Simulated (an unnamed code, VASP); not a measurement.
# Te3S in VASP and in the unnamed code

```
Te S
1.0
     4.64787    0.00000    0.00000
     0.00000    4.64787    0.00000
     0.00000    0.00000    4.64787
Te S
3 1
Direct
  0.00000 0.50000 0.50000
  0.50000 0.00000 0.50000
  0.50000 0.50000 0.00000
  0.00000 0.00000 0.00000
```

Alike in both runs: functional r2SCAN; k mesh 10 × 10 × 10; occupations gaussian, width 0.1 eV; no spin polarisation.

The unnamed code relaxed the structure, and its values are those at the end. VASP's run is a single point on that final structure, the one shown.

|  | VASP | unnamed code |
| --- | --- | --- |
| version | VASP 6.6.1 | unnamed code |
| potentials or method | VASP PAW PBE potentials, release 64 (Te, S) | scalar-relativistic, plane waves, PAW |
| plane-wave cutoff (eV) | 520 | 500 |
| valence electrons in the cell | 24 | 54 |

The unnamed code gave:

```
gap on the k mesh at the Fermi level (eV) : none
pressure (GPa)                            : 0.0
```

Which values does VASP return?

gap on the k mesh at the Fermi level (eV): none; pressure (GPa): -0.1.

VASP's potentials were made for PBE, not for r2SCAN. A gap of «none» marks a metal or a gap that the smearing closes. With one functional, cell and mesh, what is left measures potentials, basis and numerics. VASP's potentials hold 24 valence electrons a cell and the unnamed code's 54, so a difference there can come from the potentials and not from the codes.

Spin-orbit coupling is off throughout.

Run times:

|  | VASP | unnamed code |
| --- | --- | --- |
| wall time | not given | 43 s |
| run on | 1 core | 1 thread |
| processor | AMD EPYC 7R43 (Zen 3) | Intel Xeon 6975P-C (Granite Rapids) |
| launch command | `mpirun -np 1 vasp_std > vasp.out` | `dft run input.yaml --threads 1 --pin off --max-ram 2560MiB --backend cpu --events-out ev --progress --plain --runs-dir out` |

Each run was timed once on a shared host, so it is rough. The unnamed code's time covers its whole relaxation, of 4 steps. The unnamed code was a development build. These times show the scale of the cost.
